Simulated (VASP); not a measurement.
Set up this calculation in VASP 6.6.1, as the native input.

```
Task                   : single point
Functional             : r2SCAN
Potentials or basis    : VASP PAW PBE potentials, release 64 (Ti_sv)
Cutoff                 : 520 eV
k mesh                 : 26 × 26 × 26
Occupations            : gaussian, width 0.15 eV
Spin                   : no spin polarisation
Dipole correction      : no
Further INCAR settings : ALGO = Normal; EDIFF = 1e-06; NBANDS = 12
```

Crystal: Ti.

```
CELL_PARAMETERS angstrom
0.00000 2.05515 2.00377
2.05515 0.00000 2.00377
2.05515 2.05515 0.00000
ATOMIC_POSITIONS crystal
Ti 0.00000 0.00000 0.00000
```

This cell differs from its parent crystal: strain +0.000 along x and y, -0.025 along z.

These files were run (other wordings do the same):

POSCAR

```
Ti
1.0
    0.0000000000      2.0551516167      2.0037728263
    2.0551516167      0.0000000000      2.0037728263
    2.0551516167      2.0551516167      0.0000000000
Ti
1
Direct
    0.0000000000      0.0000000000      0.0000000000
```

INCAR.step1

```
SYSTEM = Ti
PREC     = Accurate       ! precision mode
ENCUT    = 520            ! plane-wave cutoff, eV
ISMEAR   = 0              ! smearing method
SIGMA    = 0.15           ! smearing width, eV
LREAL    = .False.        ! projectors in reciprocal space
LASPH    = .True.         ! aspherical terms in the spheres
NELM     = 100            ! most SCF steps
NBANDS   = 12             ! bands
GGA      = PE             ! functional
ALGO     = Normal         ! electronic algorithm
EDIFF    = 1E-4           ! SCF threshold, eV
LWAVE    = .True.         ! write WAVECAR
LCHARG   = .False.        ! write CHGCAR
```

INCAR.step2

```
SYSTEM = Ti
PREC     = Accurate       ! precision mode
ENCUT    = 520            ! plane-wave cutoff, eV
EDIFF    = 1E-6           ! SCF threshold, eV
ISMEAR   = 0              ! smearing method
SIGMA    = 0.15           ! smearing width, eV
LREAL    = .False.        ! projectors in reciprocal space
LASPH    = .True.         ! aspherical terms in the spheres
NELM     = 100            ! most SCF steps
ALGO     = Normal         ! electronic algorithm
ISIF     = 2              ! what is computed and relaxed
LWAVE    = .False.        ! write WAVECAR
LCHARG   = .True.         ! write CHGCAR
METAGGA  = R2SCAN         ! meta-GGA
LMIXTAU  = .True.       
LELF     = .True.         ! ELF
LVHAR    = .True.       
NBANDS   = 12             ! bands
ISTART   = 1
```

KPOINTS

```
regular mesh
0
Gamma
  26 26 26
  0 0 0
```

Potentials or basis: VASP PAW PBE potentials, release 64 (Ti_sv).

Command:

```console
$ cat potpaw_PBE.64/Ti_sv/POTCAR > POTCAR
$ cp INCAR.step1 INCAR
$ mpirun -np 1 vasp_std > vasp.out
$ cp INCAR.step2 INCAR
$ mpirun -np 1 vasp_std > vasp.out
```

It gave:

- Pressure: 3.4 GPa
- Band gap on the k mesh: zero (bands 6 and 7 overlap by 1.55 eV)

Caveat: the cell differs from its parent crystal (strain +0.000 along x and y, -0.025 along z); the cell stands under pressure; the PAW data sets were made with another functional, which shifts forces and pressure a little.

Run time: 5.2 min on 1 thread of Intel(R) Xeon(R) 6975P-C (Granite Rapids), on a shared host, peak memory 0.37 GiB.
